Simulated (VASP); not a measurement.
Write the native input for VASP 6.6.1 that does the following.

- Task: single point
- Functional: LDA
- Potentials or basis: VASP PAW LDA potentials, release 64 (V_sv)
- Cutoff: 500 eV
- k mesh: 13 × 13 × 13
- Occupations: fermi-dirac, width 0.05 eV
- Spin: no spin polarisation
- Dipole correction: no
- Further INCAR settings: ALGO = Normal; EDIFF = 1e-06; NBANDS = 20

The structure of V lies in POSCAR:

```
V
1.0
    0.0000000000      1.9519859340      1.9519859340
    1.9519859340      0.0000000000      1.9519859340
    1.9519859340      1.9519859340      0.0000000000
V
2
Direct
   -0.1250000000     -0.1250000000     -0.1250000000
    0.1250000000      0.1250000000      0.1250000000
```

This isn't the form of V at room conditions, which is bcc.

These files were run (other wordings do the same):

INCAR

```
  ALGO = Normal
  EDIFF = 1E-6
  ENCUT = 500
  GGA = CA
  GGA_COMPAT = F
  ISIF = 2
  ISMEAR = -1
  LASPH = T
  LCHARG = T
  LELF = T
  LREAL = F
  LVHAR = T
  LWAVE = F
  NBANDS = 20
  NELM = 120
  PREC = Accurate
  SIGMA = 0.05
```

KPOINTS

```
k-points
0
Gamma
  13 13 13
```

Potentials or basis: VASP PAW LDA potentials, release 64 (V_sv).

Command:

```bash
$ cat potpaw_LDA.64/V_sv/POTCAR > POTCAR
$ mpirun -np 1 vasp_std > vasp.out
```

Results of the run:

| Item | Value |
| --- | --- |
| Pressure | 466.9 GPa |
| Band gap on the k mesh | zero (bands 13 and 14 overlap by 2.78 eV) |

Caveat: atoms lie so close that the PAW spheres overlap strongly, which falsifies energies and pressures; the cell stands under pressure.

Run time: 35 s on 1 thread of Intel Xeon 8259CL, on a shared host, peak memory 0.13 GiB.
